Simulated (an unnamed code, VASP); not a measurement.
## AgBr: VASP beside the unnamed code

```
Ag Br
1.0
     0.00000    2.88605    2.91491
     2.88605    0.00000    2.91491
     2.88605    2.88605    0.00000
Ag Br
1 1
Cartesian
  2.8861 2.8861 2.9149
  0.0000 0.0000 0.0000
```

Change from the starting cell: zz strain of +1 %, crystal datasets.

Alike in both runs: task electric field gradients; functional PBEsol; k mesh 7 × 7 × 7; occupations fermi-dirac, width 0.02 eV; no spin polarisation.

|  | VASP | unnamed code |
| --- | --- | --- |
| version | VASP 6.6.1 | unnamed code |
| potentials or method | VASP PAW PBE potentials, release 64 (Ag, Br), cutoff 400 eV | all-electron PAW with datasets made for the crystal, scalar-relativistic |

|  | VASP | unnamed code | unnamed code less VASP |
| --- | --- | --- | --- |
| pressure (GPa) | -2.9 | -2.7 | +0.21 |
| traceless stress, the component that is largest in VASP (GPa) | -0.12 | -0.12 | -0.001 |
| size of Vzz on the site where it differs most (V/Å²) | 5.3 | 4.3 | -1.05 |

VASP's potentials were made for PBE, not for PBEsol. The unnamed code ran all-electron here, and VASP with PAW potentials.

How long it took:

- unnamed code: 4.3 s of wall time on 1 thread of an Arm Neoverse V2, started by `dft run input.yaml --threads 1 --pin off --max-ram 3072MiB --backend cpu --events-out ev --progress --plain --runs-dir out`.

Each run was timed once on a shared host, so it is rough. A time includes anything else that the run computed. The unnamed code was a development build.
